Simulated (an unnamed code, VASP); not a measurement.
## Two plane-wave programs on InP

```
CELL_PARAMETERS angstrom
3.01268 -2.87015 0.00000
3.01268 2.87015 0.00000
0.00000 0.00000 5.63051
ATOMIC_POSITIONS crystal
In 0.74731 0.74731 0.50000
In 0.25269 0.25269 0.50000
P 0.17371 0.17371 0.00000
P 0.82629 0.82629 0.00000
```

Alike in both runs: functional PBE; k mesh 4 × 4 × 4; occupations gaussian, width 0.1 eV; no spin polarisation.

The unnamed code relaxed the structure, and its values are those at the end. VASP's run is a single point on that final structure, the one shown.

|  | VASP | unnamed code |
| --- | --- | --- |
| version | VASP 6.6.1 | unnamed code |
| potentials or method | VASP PAW PBE potentials, release 64 (In_d, P) | scalar-relativistic, plane waves, PAW |
| plane-wave cutoff (eV) | 520 | 420 |
| valence electrons in the cell | 36 | 36 |

The unnamed code gave:

| Item | Value |
| --- | --- |
| gap on the k mesh at the Fermi level (eV) | none |
| pressure (GPa) | 0.0 |
| rms of the force components (eV/Å) | 0.005 |

What did VASP give for the same quantities?

gap on the k mesh at the Fermi level (eV): none; pressure (GPa): -0.1; rms of the force components (eV/Å): 0.021.

A gap of «none» marks a metal or a gap that the smearing closes.

The k mesh is coarse, so the values compare programs but aren't converged.

Time and hardware:

|  | unnamed code | VASP |
| --- | --- | --- |
| wall time | 34 s | not given |
| run on | 1 thread | 1 core |
| processor | AMD EPYC 7R43 (Zen 3) | virtual AMD Turin |
| launch command | `dft run input.yaml --threads 1 --pin off --max-ram 2560MiB --backend cpu --events-out ev --progress --plain --runs-dir out` | `mpirun -np 1 vasp_std > vasp.out` |

Each run was timed once on a shared host, so it is rough. The unnamed code's time covers its whole relaxation, of 12 steps. The unnamed code was a development build.
